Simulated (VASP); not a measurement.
# Ge in VASP: a series of runs

Runs on Ge. Level: PBE. Tasks: single point.

All numbers are computed with VASP 6.6.1; they aren't measurements. Logs are shortened: lines on timing, memory, paths and dates and some standing lists are left out, and cuts for length are marked.

## (1) The cell of the first run

It takes space group Pm-3m (No. 221, cubic). The conventional cell has a = 2.748 Å, b = 2.748 Å, c = 2.748 Å, α = 90.00°, β = 90.00°, γ = 90.00°. Within 3.6 Å of Ge (site symmetry m-3m) lie 6 Ge at 2.75 Å.

## (2) Single point, PBE (volume scaled by 1.04)

The input, INCAR:

```
SYSTEM = Ge
  ALGO = Normal
  EDIFF = 1E-6
  ENCUT = 520
  GGA = PE
  ISIF = 2
  ISMEAR = -1
  LASPH = .TRUE.
  LCHARG = .TRUE.
  LELF = .TRUE.
  LREAL = .FALSE.
  LVHAR = .TRUE.
  LWAVE = .FALSE.
  NBANDS = 13
  NELM = 60
  PREC = Accurate
  SIGMA = 0.05
```

The input, KPOINTS:

```
k-points
0
G
  13 13 13
  0 0 0
```

The input, POSCAR:

```
Ge
1.0
    2.7477632075      0.0000000000      0.0000000000
    0.0000000000      2.7477632075      0.0000000000
    0.0000000000      0.0000000000      2.7477632075
Ge
1
Direct
    0.0000000000      0.0000000000      0.0000000000
```

Potentials or basis: VASP PAW PBE potentials, release 64 (Ge_d).

The run is started by

```bash
$ cat potpaw_PBE.64/Ge_d/POTCAR > POTCAR
$ mpirun -np 1 vasp_std > vasp.out
```

OUTCAR:

```text
SYSTEM = Ge
   EDIFF = 1E-6
   ENCUT = 520
   GGA = PE
   ISIF = 2
   ISMEAR = -1
   LASPH = .TRUE.
   LREAL = .FALSE.
   NELM = 60
   PREC = Accurate

 ion  position               nearest neighbor table
   1  0.000  0.000  0.000-

  LATTYP: Found a simple cubic cell.
 ALAT       =     2.7477632075

  Lattice vectors:

 A1 = (   2.7477632075,   0.0000000000,   0.0000000000)
 A2 = (   0.0000000000,   2.7477632075,   0.0000000000)
 A3 = (   0.0000000000,   0.0000000000,   2.7477632075)

Analysis of symmetry for initial positions (statically):
=====================================================================
 Subroutine PRICEL returns:
 Original cell was already a primitive cell.

 Routine SETGRP: Setting up the symmetry group for a
 simple cubic supercell.

 Subroutine GETGRP returns: Found 48 space group operations
 (whereof 48 operations were pure point group operations)
 out of a pool of 48 trial point group operations.

The static configuration has the point symmetry O_h .

Analysis of symmetry for dynamics (positions and initial velocities):
=====================================================================
 Subroutine PRICEL returns:
 Original cell was already a primitive cell.

 Routine SETGRP: Setting up the symmetry group for a
 simple cubic supercell.

 Subroutine GETGRP returns: Found 48 space group operations
 (whereof 48 operations were pure point group operations)
 out of a pool of 48 trial point group operations.

The dynamic configuration has the point symmetry O_h .

 Subroutine INISYM returns: Found 48 space group operations
 (whereof 48 operations are pure point group operations),
 and found     1 'primitive' translations

----------------------------------------------------------------------------------------

                                     Primitive cell

  volume of cell :      20.7462

  direct lattice vectors                    reciprocal lattice vectors
     2.747763207  0.000000000  0.000000000     0.363932379  0.000000000  0.000000000
     0.000000000  2.747763207  0.000000000     0.000000000  0.363932379  0.000000000
     0.000000000  0.000000000  2.747763207     0.000000000  0.000000000  0.363932379

  length of vectors
     2.747763207  2.747763207  2.747763207     0.363932379  0.363932379  0.363932379

  position of ions in fractional coordinates (direct lattice)
     0.000000000  0.000000000  0.000000000

[... 75 lines left out ...]
   EDIFF  = 0.1E-05   stopping-criterion for ELM
   LREAL  =      F    real-space projection
   EDIFFG = 0.1E-04   stopping-criterion for IOM
   NSW    =      0    number of steps for IOM
   IBRION =     -1    ionic relax: 0-MD 1-quasi-New 2-CG
   NFREE  =      0    steps in history (QN), initial steepest desc. (CG)
   ISIF   =      2    stress and relaxation
   ISYM   =      2    0-nonsym 1-usesym 2-fastsym
   POTIM  = 0.5000    time-step for ionic-motion
   TEBEG  =    0.0;   TEEND  =   0.0 temperature during run
   PSTRESS=    0.0 pullay stress
   NELECT =      14.0000    total number of electrons
   NUPDOWN=      -1.0000    fix difference up-down
   EMIN   =  10.00;   EMAX   =-10.00  energy-range for DOS
   EFERMI =   0.00;   METHOD = LEGACY
   ISMEAR =    -1;   SIGMA  =   0.05  broadening in eV -4-tet -1-fermi 0-gaus
   EFERMI_NEDOS =   21; number of points for ismear=-14 and -15
   IALGO  =     38    algorithm
   IMIX   =      4    mixing-type and parameters
     AMIX     =   0.40;   BMIX     =  1.00
     AMIX_MAG =   1.60;   BMIX_MAG =  1.00
  volume/ion in A,a.u.               =      20.75       140.00
  Fermi-wavevector in a.u.,A,eV,Ry     =   1.435946  2.713545 28.054422  2.061942
  Thomas-Fermi vector in A             =   2.555189
   LORBIT       =      0    0 simple, 1 ext, 2 COOP (PROOUT), +10 PAW based schemes
   GGA     = PE    functional components
   LHFCALC =     F    Hartree Fock is set to
   AEXX    =    0.0000 exact exchange contribution
   IVDW    =     0    specifies the selected vdW correction
   LEPSILON=     F    determine dielectric tensor
   LRPA    =     F    only Hartree local field effects (RPA)
 non-spin polarized calculation
  energy-cutoff  :      520.00
  volume of cell :       20.75
 maximum number of plane-waves:       587
   NGX = 11   NGY = 11   NGZ = 11

 number of electron      14.0000023 magnetization

 Free energy of the ion-electron system (eV)
  ---------------------------------------------------
  ext. energy  EPLUGINS =         0.00000000
  ---------------------------------------------------
  free energy    TOTEN  =        -4.27428500 eV

  energy without entropy =       -4.26997720  energy(sigma->0) =       -4.27213110

 E-fermi :   5.5616     XC(G=0): -10.7072

 val. band max:        5.5378044123   @ k =   0.4615   0.4615   0.3846
 cond. band min:       5.5853691396   @ k =   0.2308   0.0000   0.0000
 fundamental gap:      0.0475647273
 Fermi energy:         5.5616468946

 k-point     1 :       0.0000    0.0000    0.0000
  band No.  band energies     occupation
      1     -19.1304      2.00000
      2     -19.1304      2.00000
      3     -18.9148      2.00000
      4     -18.9148      2.00000
      5     -18.9148      2.00000
      6      -6.9075      2.00000
      7      11.8722      0.00000
      8      11.8722      0.00000
      9      11.8722      0.00000
     10      15.3753      0.00000
     11      15.3753      0.00000
     12      17.5172      0.00000
     13      33.4965      0.00000
[... 354 lines left out ...]
  band No.  band energies     occupation
      1     -19.0579      2.00000
      2     -19.0161      2.00000
      3     -18.9595      2.00000
      4     -18.9475      2.00000
      5     -18.9138      2.00000
      6      -2.5544      2.00000
      7       3.2172      2.00000
      8       5.9076      0.00197
      9      12.6664      0.00000
     10      15.5639      0.00000
     11      20.5008      0.00000
     12      24.0814      0.00000
     13      24.6380      0.00000

 [... further k-points ...]
[... 5 lines left out ...]
  --------------------------------------------------------------------------------------
  -------------------------------------------------------------------------------------
  Total       -0.3263804     -0.3263804     -0.3263804      0.0000000     -0.0000000     -0.0000000
  in kB      -25.2055816    -25.2055816    -25.2055816      0.0000000     -0.0000000     -0.0000000
  external PRESSURE =     -25.2055816 kB  Pullay stress =       0.0000000 kB

 VOLUME and BASIS-vectors are now :
 -----------------------------------------------------------------------------
  energy-cutoff  :      520.00
  volume of cell :       20.75
      direct lattice vectors                 reciprocal lattice vectors
     2.747763207  0.000000000  0.000000000     0.363932379  0.000000000  0.000000000
     0.000000000  2.747763207  0.000000000     0.000000000  0.363932379  0.000000000
     0.000000000  0.000000000  2.747763207     0.000000000  0.000000000  0.363932379

 POSITION                                       TOTAL-FORCE (eV/Angst)
 -----------------------------------------------------------------------------------
      0.00000      0.00000      0.00000         0.000000      0.000000      0.000000
 -----------------------------------------------------------------------------------
    total drift:                                0.000000      0.000000      0.000000

  FREE ENERGIE OF THE ION-ELECTRON SYSTEM (eV)
  ---------------------------------------------------
  free  energy   TOTEN  =        -4.2742849956 eV

  energy  without entropy=       -4.2699772008  energy(sigma->0) =       -4.27213110
```

stdout:

```text
POSCAR found type information on POSCAR Ge
 POSCAR found :  1 types and       1 ions
 scaLAPACK will be used
 LDA part: xc-table for (Slater+PW92), standard interpolation
 POSCAR, INCAR and KPOINTS ok, starting setup
 FFT: planning ... GRIDC
 FFT: planning ... GRID_SOFT
 FFT: planning ... GRID
 WAVECAR not read
 entering main loop
```

It took 25 s on 1 thread of Intel Xeon 6975P-C, shared host; peak memory 0.13 GiB.

What came out:

* Free energy: -4.2743 eV
* Pressure: -2.5 GPa
* Band gap on the k mesh: zero (band 7 reaches 11.87 eV, above the bottom of band 8 at 3.34 eV)

(Continued in part 2 of 2.)
